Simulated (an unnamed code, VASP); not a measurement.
# One calculation of CdTeH2, two programs

```xyz
4
Lattice="4.6795 0.0000 0.0000 -2.3398 4.0526 0.0000 0.0000 0.0000 18.5299" Properties=species:S:1:pos:R:3 pbc="T T T"
Cd    0.0000    2.7017    4.5299
Te    2.3398    1.3509    4.0000
H    -0.5114    0.2953    5.9399
H     0.5114   -0.2953    5.9399
```

Alike in both runs: task single point; functional PBE; dispersion D3(BJ); k mesh 6 × 6 × 1; occupations gaussian, width 0.05 eV; no spin polarisation.

|  | VASP | unnamed code |
| --- | --- | --- |
| version | VASP 6.6.1 | unnamed code |
| potentials or method | VASP PAW PBE potentials, release 64 (Cd, Te, H), cutoff 400 eV | scalar-relativistic, plane waves, PAW |
| valence electrons in the cell | 20 | 38 |

The unnamed code gave:

| Property | Result |
| --- | --- |
| gap on the k mesh at the Fermi level (eV) | 1.62 |
| least direct gap on the mesh (eV) | 1.62 |
| rms of the force components (eV/Å) | 1.616 |

Problem. What did VASP give for the same quantities?

Solution. gap on the k mesh at the Fermi level (eV): 1.61; least direct gap on the mesh (eV): 1.61; rms of the force components (eV/Å): 1.619.

Atom by atom the forces differ by 0.004 eV/Å (rms over components). VASP's potentials hold 20 valence electrons a cell and the unnamed code's 38, so a difference there can come from the potentials and not from the codes.

Neither program's run includes spin-orbit coupling.

Time and hardware:

- unnamed code: 11 s of wall time on 1 thread of an Intel Xeon Platinum 8259CL (Skylake/Cascade Lake), started by `dft run input.yaml --threads 1 --pin off --max-ram 3072MiB --backend cpu --events-out ev --progress --plain --runs-dir out`.

Each run was timed once on a host shared with other jobs, which can slow it. A time includes anything else that the run computed. The unnamed code was a development build. These times show the scale of the cost.
